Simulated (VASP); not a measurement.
# CdS: elastic constants with LDA

CdS:

```
Cd S
1.0
     0.00000    2.73375    2.73375
     2.73375    0.00000    2.73375
     2.73375    2.73375    0.00000
Cd S
1 1
Direct
  0.00000 0.00000 0.00000
  0.75000 0.75000 0.75000
```

```yaml
Program: VASP 6.6.1
Task: elastic constants
Functional: LDA
Potentials_or_basis: VASP PAW LDA potentials, release 64 (Cd, S)
Cutoff: 600 eV
k_mesh: 8 × 8 × 8
Occupations: gaussian, width 0.01 eV
Spin: no spin polarisation
Dipole_correction: no
Ions_in_elastic_constants: relaxed
Further_INCAR_settings: ALGO = Normal; EDIFF = 1e-08; NBANDS = 16; IBRION = 6; POTIM = 0.015; NSW = 1; ISIF = 3
```

```json
{
  "Elastic constants C11, C12, C44": "136, 135, 9 GPa",
  "Voigt bulk modulus": "135 GPa",
  "Highest phonon frequency at Γ, LO-TO splitting left out": "323 cm⁻¹"
}
```

Phonon frequencies in cm⁻¹ (negative: imaginary):
| q point | frequencies |
| --- | --- |
| (0.000, 0.000, 0.000) | 0 0 0 323 323 323 |

Elastic tensor in Voigt notation (GPa, in the Cartesian axes of the cell as first typed):
```
136 135 135   0   0   0
135 136 135   0   0   0
135 135 136   0   0   0
  0   0   0   9   0   0
  0   0   0   0   9   0
  0   0   0   0   0   9
```

Clamped-ion elastic tensor (GPa):
```
136 135 135   0   0   0
135 136 135   0   0   0
135 135 136   0   0   0
  0   0   0 107   0   0
  0   0   0   0 107   0
  0   0   0   0   0 107
```

It took 21 min on 1 thread of Oxide Virtual Turin-like Processor, with other jobs on the host, peak memory 0.29 GiB.

On the elastic constants: the cell is under a pressure of 16.0 GPa, the mean of the first three numbers on the first "in kB" line of OUTCAR. VASP's IBRION = 6 tables leave the pressure out of the nine constants of the upper-left block (C11, C12, …, C33). This is a convention, and it matters only for a stressed cell: the moduli and the test of stability need the slopes of stress against strain, which include it. So 16.0 GPa was added to those nine, and the others, such as C44, are unchanged. That makes C11 136 GPa in place of 120, and the Voigt bulk modulus 135 GPa in place of 119.

Caveat: the cell is under stress, which shifts elastic constants.
